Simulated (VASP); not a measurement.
# C (Fd-3m) in VASP: single point with r2SCAN+rVV10

Aim: the single point of C with r2SCAN+rVV10.

Program: VASP 6.6.1. These are calculated values, not measurements. Logs are shortened: lines on timing, memory, paths and dates and some standing lists are left out, and cuts for length are marked.

## (1) The cell of the first run

It takes space group Fd-3m (No. 227, cubic). The conventional cell has a = 3.558 Å, b = 3.558 Å, c = 3.558 Å, α = 90.00°, β = 90.00°, γ = 90.00°. Within 2.1 Å of C (site symmetry -43m) lie 4 C at 1.54 Å.

## (2) Single point, r2SCAN+rVV10

The input, POSCAR:

```
C
1.0
    0.0000000000      1.7789244055      1.7789244055
    1.7789244055      0.0000000000      1.7789244055
    1.7789244055      1.7789244055      0.0000000000
C
2
Direct
    0.0000000000      0.0000000000      0.0000000000
    0.2500000000      0.2500000000      0.2500000000
```

The input, INCAR.step1:

```
SYSTEM = C
PREC = Accurate
ENCUT = 660
ISMEAR = 0
SIGMA = 0.02
LREAL = .FALSE.
LASPH = .TRUE.
NELM = 120
NBANDS = 11
GGA = PE
ALGO = Normal
EDIFF = 1E-5
LWAVE = .TRUE.
LCHARG = .FALSE.
GGA_COMPAT = .FALSE.
```

The input, INCAR.step2:

```
SYSTEM = C
PREC = Accurate
ENCUT = 660
EDIFF = 1E-6
ISMEAR = 0
SIGMA = 0.02
LREAL = .FALSE.
LASPH = .TRUE.
NELM = 120
ALGO = Normal
ISIF = 2
LWAVE = .FALSE.
LCHARG = .TRUE.
METAGGA = R2SCAN
LMIXTAU = .TRUE.
LUSE_VDW = .TRUE.
IVDW_NL = 2
BPARAM = 11.95
CPARAM = 0.0093
LELF = .TRUE.
LVHAR = .TRUE.
NBANDS = 11
ISTART = 1
GGA_COMPAT = .FALSE.
```

The input, KPOINTS:

```
regular mesh
0
G
  12 12 12
  0 0 0
```

Potentials or basis: VASP PAW PBE potentials, release 64 (C).

On the command line:

```
$ cat potpaw_PBE.64/C/POTCAR > POTCAR
$ cp INCAR.step1 INCAR
$ mpirun -np 1 vasp_std > vasp.out
$ cp INCAR.step2 INCAR
$ mpirun -np 1 vasp_std > vasp.out
```

OUTCAR:

```text
SYSTEM = C
   PREC = Accurate
   ENCUT = 660
   EDIFF = 1E-6
   ISMEAR = 0
   LREAL = .FALSE.
   LASPH = .TRUE.
   NELM = 120
   ISIF = 2
   METAGGA = R2SCAN
   IVDW_NL = 2
   BPARAM = 11.95
   ISTART = 1

 ion  position               nearest neighbor table
   1  0.000  0.000  0.000-   2 1.54   2 1.54   2 1.54   2 1.54
   2  0.250  0.250  0.250-   1 1.54   1 1.54   1 1.54   1 1.54

  LATTYP: Found a face centered cubic cell.
 ALAT       =     3.5578488110

  Lattice vectors:

 A1 = (   0.0000000000,   1.7789244055,   1.7789244055)
 A2 = (   1.7789244055,   0.0000000000,   1.7789244055)
 A3 = (   1.7789244055,   1.7789244055,   0.0000000000)

Analysis of symmetry for initial positions (statically):
=====================================================================
 Subroutine PRICEL returns:
 Original cell was already a primitive cell.

 Routine SETGRP: Setting up the symmetry group for a
 face centered cubic supercell.

 Subroutine GETGRP returns: Found 48 space group operations
 (whereof 24 operations were pure point group operations)
 out of a pool of 48 trial point group operations.

The static configuration has the point symmetry T_d .
 The point group associated with its full space group is O_h .

Analysis of symmetry for dynamics (positions and initial velocities):
=====================================================================
 Subroutine PRICEL returns:
 Original cell was already a primitive cell.

 Routine SETGRP: Setting up the symmetry group for a
 face centered cubic supercell.

 Subroutine GETGRP returns: Found 48 space group operations
 (whereof 24 operations were pure point group operations)
 out of a pool of 48 trial point group operations.

The dynamic configuration has the point symmetry T_d .
 The point group associated with its full space group is O_h .

 Subroutine INISYM returns: Found 48 space group operations
 (whereof 24 operations are pure point group operations),
 and found     1 'primitive' translations

----------------------------------------------------------------------------------------

                                     Primitive cell

  volume of cell :      11.2591

  direct lattice vectors                    reciprocal lattice vectors
     0.000000000  1.778924405  1.778924405    -0.281068717  0.281068717  0.281068717
[... 93 lines left out ...]
   ISYM   =      2    0-nonsym 1-usesym 2-fastsym
   POTIM  = 0.5000    time-step for ionic-motion
   TEBEG  =    0.0;   TEEND  =   0.0 temperature during run
   PSTRESS=    0.0 pullay stress
   NELECT =       8.0000    total number of electrons
   NUPDOWN=      -1.0000    fix difference up-down
   EMIN   =  10.00;   EMAX   =-10.00  energy-range for DOS
   EFERMI =   0.00;   METHOD = LEGACY
   ISMEAR =     0;   SIGMA  =   0.02  broadening in eV -4-tet -1-fermi 0-gaus
   EFERMI_NEDOS =   21; number of points for ismear=-14 and -15
   IALGO  =     38    algorithm
   IMIX   =      4    mixing-type and parameters
     AMIX     =   0.40;   BMIX     =  1.00
     AMIX_MAG =   1.60;   BMIX_MAG =  1.00
  volume/ion in A,a.u.               =       5.63        37.99
  Fermi-wavevector in a.u.,A,eV,Ry     =   1.460845  2.760596 29.035741  2.134067
  Thomas-Fermi vector in A             =   2.577246
   LORBIT       =      0    0 simple, 1 ext, 2 COOP (PROOUT), +10 PAW based schemes
   METAGGA = R2SCAN    functional components
   LHFCALC =     F    Hartree Fock is set to
   AEXX    =    0.0000 exact exchange contribution
   IVDW_NL    =     2    kernel type
   BPARAM     =11.9500
   IVDW    =     0    specifies the selected vdW correction
   LEPSILON=     F    determine dielectric tensor
   LRPA    =     F    only Hartree local field effects (RPA)
 non-spin polarized calculation
 Gauss-broadening in eV      SIGMA  =   0.02
  energy-cutoff  :      660.00
  volume of cell :       11.26
 maximum number of plane-waves:       448
 NGX is ok and might be reduce to    24

 number of electron       8.0000000 magnetization

 Free energy of the ion-electron system (eV)
  ---------------------------------------------------
  ext. energy  EPLUGINS =         0.00000000
  ---------------------------------------------------
  free energy    TOTEN  =       -19.59290027 eV

  energy without entropy =      -19.59290027  energy(sigma->0) =      -19.59290027

 E-fermi :   9.9670     XC(G=0): -14.3300

 val. band max:        9.8252289061   @ k =   0.0000   0.0000   0.0000
 cond. band min:      14.1591822861   @ k =   0.3333   0.3333   0.0000
 fundamental gap:      4.3339533800
 Fermi energy:         9.9670333396

 k-point     1 :       0.0000    0.0000    0.0000
  band No.  band energies     occupation
      1     -12.9888      2.00000
      2       9.8252      2.00000
      3       9.8252      2.00000
      4       9.8252      2.00000
      5      15.6750      0.00000
      6      15.6750      0.00000
      7      15.6750      0.00000
      8      23.8138      0.00000
      9      30.2437      0.00000
     10      37.2849      0.00000
     11      37.2849      0.00000
[... 309 lines left out ...]
 k-point    24 :      -0.4167    0.1667    0.0000
  band No.  band energies     occupation
      1      -6.5429      2.00000
      2      -3.4612      2.00000
      3       3.9688      2.00000
      4       5.9878      2.00000
      5      17.7388      0.00000
      6      20.6295      0.00000
      7      21.6278      0.00000
      8      26.2821      0.00000
      9      30.4232      0.00000
     10      35.1486      0.00000
     11      35.9295      0.00000

 [... further k-points ...]

------------------------ aborting loop because EDIFF is reached ----------------------------------------

  FORCE on cell =-STRESS in cart. coord.  units (eV):
  Direction    XX          YY          ZZ          XY          YZ          ZX
  --------------------------------------------------------------------------------------
  -------------------------------------------------------------------------------------
  Total        0.0118084      0.0118084      0.0118084      0.0000000     -0.0000000      0.0000000
  in kB        1.6803466      1.6803466      1.6803466      0.0000000     -0.0000000      0.0000000
  external PRESSURE =       1.6803466 kB  Pullay stress =       0.0000000 kB

 VOLUME and BASIS-vectors are now :
 -----------------------------------------------------------------------------
  energy-cutoff  :      660.00
  volume of cell :       11.26
      direct lattice vectors                 reciprocal lattice vectors
     0.000000000  1.778924405  1.778924405    -0.281068717  0.281068717  0.281068717
     1.778924405  0.000000000  1.778924405     0.281068717 -0.281068717  0.281068717
     1.778924405  1.778924405  0.000000000     0.281068717  0.281068717 -0.281068717

 POSITION                                       TOTAL-FORCE (eV/Angst)
 -----------------------------------------------------------------------------------
      0.00000      0.00000      0.00000        -0.000000     -0.000000     -0.000000
      0.88946      0.88946      0.88946         0.000000      0.000000      0.000000
 -----------------------------------------------------------------------------------
    total drift:                               -0.000000      0.000000      0.000000

  FREE ENERGIE OF THE ION-ELECTRON SYSTEM (eV)
  ---------------------------------------------------
  free  energy   TOTEN  =       -19.5929002750 eV

  energy  without entropy=      -19.5929002750  energy(sigma->0) =      -19.59290027
```

OUTCAR.step1:

```text
SYSTEM = C
   PREC = Accurate
   ENCUT = 660
   ISMEAR = 0
   LREAL = .FALSE.
[... 561 lines left out ...]
      0.00000      0.00000      0.00000         0.000000      0.000000      0.000000
      0.88946      0.88946      0.88946        -0.000000     -0.000000     -0.000000
 -----------------------------------------------------------------------------------
    total drift:                               -0.000000      0.000000      0.000000

  FREE ENERGIE OF THE ION-ELECTRON SYSTEM (eV)
  ---------------------------------------------------
  free  energy   TOTEN  =       -18.1921487805 eV

  energy  without entropy=      -18.1921487805  energy(sigma->0) =      -18.19214878
```

It took 48 s on 1 thread of Intel Xeon 8481C, shared host; peak memory 0.21 GiB.

What came out:

| Property | Result |
| --- | --- |
| Free energy | -19.5929 eV |
| Pressure | 0.2 GPa |
| Band gap on the k mesh | 4.33 eV (least direct gap 5.85 eV) |

Caveat: the PAW data sets were made with another functional, which shifts forces and pressure a little.
